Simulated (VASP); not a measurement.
Crystal: Sn.

```
Sn
1.0
     0.00000    3.28446    3.28446
     3.08936    0.00000    3.28446
     3.08936    3.28446    0.00000
Sn
2
Direct
  0.00000 0.00000 0.00000
  0.25000 0.25000 0.25000
```

This cell differs from its parent crystal: uniaxial x strain -5.9%.

Base run:

| Item | Value |
| --- | --- |
| Program | VASP 6.6.1 |
| Functional | r2SCAN |
| Potentials or basis | VASP PAW PBE potentials, release 64 (Sn_d) |
| Cutoff | 550 eV |
| k mesh | 6 × 6 × 6 |
| Occupations | fermi-dirac, width 0.02 eV |
| Spin | no spin polarisation |

Its results: pressure 3.0 GPa.

Question: The run is repeated on the same cell with these changes: functional from r2SCAN to PBE; cutoff from 550 eV to 500 eV. What comes out?

Answer: Pressure 4.5 GPa.

Caveats: the PAW data sets were made with another functional, which shifts forces and pressure a little (at least some runs); the cell stands under pressure (at least some runs).

Wall time of the runs with 2 atoms in the input: PBE single point, 26 s on one MPI rank of Intel Xeon 8481C; r2SCAN single point, 2.7 min on one MPI rank of Intel Xeon (Emerald Rapids). This isn't a like-for-like benchmark. The hosts were shared, so the times are rough.
